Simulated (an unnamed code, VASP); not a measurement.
# One calculation of Ta2GeO, two programs

```
Ta Ge O
1.0
     3.69768    0.00000    0.00000
     0.00000    3.69768    0.00000
     0.00000    0.00000    5.40516
Ta Ge O
2 1 1
Direct
  0.50000 0.00000 0.85174
  0.00000 0.50000 0.14826
  0.00000 0.00000 0.50000
  0.50000 0.50000 0.00000
```

Change from the starting cell: species swapped into the ZnGeAs2 type (P-4m2, No. 115).

Alike in both runs: functional PBE; k mesh 6 × 6 × 4; occupations gaussian, width 0.1 eV; no spin polarisation.

The unnamed code relaxed the structure, and its values are those at the end. VASP's run is a single point on that final structure, the one shown.

|  | VASP | unnamed code |
| --- | --- | --- |
| version | VASP 6.6.1 | unnamed code |
| potentials or method | VASP PAW PBE potentials, release 64 (Ta_pv, Ge_d, O) | scalar-relativistic, plane waves, PAW |
| plane-wave cutoff (eV) | 520 | 420 |
| valence electrons in the cell | 42 | 46 |

VASP gave:

```
gap on the k mesh at the Fermi level (eV) : none
pressure (GPa)                            : 0.3
rms of the force components (eV/Å)        : 0.017
```

Which values does the unnamed code return?

gap on the k mesh at the Fermi level (eV): none; pressure (GPa): 0.1; rms of the force components (eV/Å): 0.002.

A gap of «none» marks a metal or a gap that the smearing closes. VASP's potentials hold 42 valence electrons a cell and the unnamed code's 46, so a difference there can come from the potentials and not from the codes.

Spin-orbit coupling is off throughout.

How long it took:

|  | unnamed code | VASP |
| --- | --- | --- |
| wall time | 33 s | not given |
| run on | 1 thread | 1 core |
| processor | Intel Xeon Platinum 8488C (Sapphire Rapids) | Intel Xeon Platinum 8488C (Sapphire Rapids) |
| launch command | `dft run input.yaml --threads 1 --pin off --max-ram 2560MiB --backend cpu --events-out ev --progress --plain --runs-dir out` | `mpirun -np 1 vasp_std > vasp.out` |

Each time is that of a single run on a host shared with other jobs, which can slow it. The unnamed code's time covers its whole relaxation, of 7 steps. The unnamed code was a development build. These times show the scale of the cost.
